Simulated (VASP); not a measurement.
Runs of VASP 6.6.1 on AlFe3B. The structure is that of space group Pm-3m (No. 221), or close to it. The cells are those of the table. 

```tsv
task	level	spin	cell	k mesh	cutoff (eV)	gap on the mesh (eV)	pressure (GPa)	moment (μB)
single point	PBE	off	a = 3.778 Å, 5 atoms	10 × 10 × 10	520	none	0.4	-
single point	PBE	collinear, ferromagnetic start	a = 3.822 Å, 5 atoms	10 × 10 × 10	520	none	-0.8	4.11
single point	PBE	off	a = 3.822 Å, 5 atoms	10 × 10 × 10	520	none	(a)	-
relaxation of cell and atoms	PBE	off	relaxed from a = 3.822 Å, 5 atoms	10 × 10 × 10	600	none	0.0	-
single point	r2SCAN	off	a = 3.822 Å, 5 atoms	10 × 10 × 10	520	none	-12.0	-
single point	PBE	collinear, ferromagnetic start	a = 3.822 Å, 5 atoms	6 × 6 × 6	520	none	-0.8	4.11
single point	PBE	collinear	a = 3.822 Å, 5 atoms	10 × 10 × 10	520	none	-0.8	4.11
```

Alike in all rows: potentials or basis VASP PAW PBE potentials, release 64 (Al, Fe, B); smearing gaussian 0.1 eV.

Question: Estimate the missing entries.

Answer: (a) -6.4.

Caveats: the cell stands under tension (at least some runs); the PAW data sets were made with another functional, which shifts forces and pressure a little (at least some runs).

A gap of «none» marks levels without a gap at the run's occupations.

Wall time of the runs with 5 atoms in the input: PBE single point (5 runs), 34 s to 1.9 min each; PBE cell relaxation, 1.7 min; r2SCAN single point, 2.1 min. They ran on one MPI rank of Intel Xeon 6975P-C (Granite Rapids) or Intel Xeon Platinum 8488C (Sapphire Rapids). The times give a sense of scale, and aren't a controlled comparison. The hosts were shared with other jobs, which can slow a run.
